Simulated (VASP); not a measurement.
# Hf: electric field gradients with PBEsol

Hf:

```
Hf
1.0
     0.00000    2.22000    2.17560
     2.22000    0.00000    2.17560
     2.22000    2.22000    0.00000
Hf
1
Cartesian
  0.0000 0.0000 0.0000
```

This cell differs from its parent crystal: zz strain of -2 %.

| Item | Value |
| --- | --- |
| Program | VASP 6.6.1 |
| Task | electric field gradients |
| Functional | PBEsol |
| Potentials or basis | VASP PAW PBE potentials, release 64 (Hf_pv) |
| Cutoff | 400 eV |
| k mesh | 16 × 16 × 16 |
| Occupations | fermi-dirac, width 0.03 eV |
| Spin | no spin polarisation |
| Dipole correction | no |
| Further INCAR settings | ALGO = Normal; EDIFF = 1e-08; NBANDS = 11 |

```yaml
Pressure: 0.0 GPa
Band_gap_on_the_k_mesh: zero (bands 5 and 6 overlap by 1.78 eV)
Largest_electric_field_gradient_by_atom: Hf +16.1 V/Å²
```

Stress tensor (GPa, compression positive):
```
-0.14  0.00  0.00
 0.00 -0.14  0.00
 0.00  0.00  0.40
```

Levels at points of the mesh, in eV from the Fermi level:
```tsv
k point	band 1	band 2	band 3	band 4	band 5	band 6	band 7	band 8	band 9	band 10
(0.00, 0.00, 0.00)	-29.80	-29.80	-29.80	-7.36	1.34	1.34	1.58	4.17	4.52	11.52
(0.50, 0.00, 0.00)	-30.74	-29.94	-29.91	-3.76	0.76	1.03	1.31	6.53	6.69	9.92
(0.50, 0.50, 0.00)	-30.69	-30.16	-30.16	-3.41	-2.32	3.01	6.60	7.28	7.28	10.09
(0.50, 0.00, 0.50)	-30.68	-30.15	-30.11	-3.45	-2.26	2.67	6.61	7.15	7.41	10.25
```

Electric field gradients, principal values (V/Å²):
| atom | least | middle | greatest (by size) |
| --- | --- | --- | --- |
| 1 Hf | -8.074 | -8.075 | 16.148 |

Wall time 40 s on 1 thread of Intel Xeon 8481C (shared host), peak memory 0.17 GiB.

Caveat: the cell differs from its parent crystal (zz strain of -2 %); without QUAD_EFG the Cq values of the log hold for a quadrupole moment of 1 mb, not for the nuclei; the PAW data sets were made with another functional, which shifts forces and pressure a little; spin-orbit coupling is left out, which moves the levels of the heavy elements.
